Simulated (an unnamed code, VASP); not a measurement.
# BaY2 in VASP and in the unnamed code

```xyz
3
Lattice="6.1149 0.0000 0.0000 -3.0575 5.2957 0.0000 0.0000 0.0000 3.5805" Properties=species:S:1:pos:R:3 pbc="T T T"
Ba    0.0000    0.0000    0.0000
Y     3.0575    1.7652    2.5020
Y     0.0000    3.5304    1.0784
```

Alike in both runs: functional PBE; k mesh 12 × 12 × 14; occupations gaussian, width 0.1 eV; no spin polarisation.

The unnamed code relaxed the structure, and its values are those at the end. VASP's run is a single point on that final structure, the one shown.

|  | VASP | unnamed code |
| --- | --- | --- |
| version | VASP 6.6.1 | unnamed code |
| potentials or method | VASP PAW PBE potentials, release 64 (Ba_sv, Y_sv) | scalar-relativistic, plane waves, PAW |
| plane-wave cutoff (eV) | 520 | 420 |
| valence electrons in the cell | 32 | 32 |

|  | VASP | unnamed code | unnamed code less VASP |
| --- | --- | --- | --- |
| gap on the k mesh at the Fermi level (eV) | none | none | - |
| pressure (GPa) | 0.1 | 0.0 | -0.15 |

A gap of «none» marks a metal or a gap that the smearing closes.

Neither program's run includes spin-orbit coupling.

How long it took:

- unnamed code: 146 s of wall time on 1 thread of an Arm Neoverse N1, started by `dft run input.yaml --threads 1 --pin off --max-ram 2560MiB --backend cpu --events-out ev --progress --plain --runs-dir out`.

Each run was timed once on a host shared with other jobs, which can slow it. The unnamed code's time covers its whole relaxation, of 2 steps. The unnamed code was a development build.
